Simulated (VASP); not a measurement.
Runs of VASP 6.6.1 on Ge. It takes space group Fd-3m (No. 227, cubic). Conventional cell: a = 5.772 Å, b = 5.772 Å, c = 5.772 Å, α = 90.00°, β = 90.00°, γ = 90.00°. Within 3.3 Å of Ge (site symmetry -43m) lie 4 Ge at 2.50 Å. 

```tsv
smearing	gap on the mesh (eV)	pressure (GPa)
fermi-dirac 0.03 eV	none	-0.5
fermi-dirac 0.3 eV	none	(b)
methfessel-paxton 0.01 eV	none	-0.5
methfessel-paxton 1 eV	none	(a)
fermi-dirac 0.1 eV	none	-0.4
fermi-dirac 0.6 eV	none	1.3
fermi-dirac 1 eV	none	4.7
```

Alike in all rows: task single point; level PBE; potentials or basis VASP PAW PBE potentials, release 64 (Ge_d); no spin polarisation; cell as given; k mesh 10 × 10 × 10; cutoff (eV) 500.

Q: Fill in the values left out.

A: (a) -0.6; (b) -0.2.

Caveats: semilocal functionals underestimate gaps, and a narrow one can read as zero; so wide a smearing shifts energies and pressures (at least some runs); the cell stands under pressure (at least some runs).

A k mesh can miss the band edges, and the runs leave out spin-orbit coupling on Ge.

A gap of «none» marks levels without a gap at the run's occupations.

Time and hardware: 7 timed runs behind this (PBE single point; inputs of 2 atoms) took 23 to 73 s of wall time each (median 42 s), on one MPI rank of Intel Xeon (Emerald Rapids) or Intel Xeon 8481C. Launch command: `mpirun -np 1 vasp_std > vasp.out`. The hosts were shared, so the times are rough.
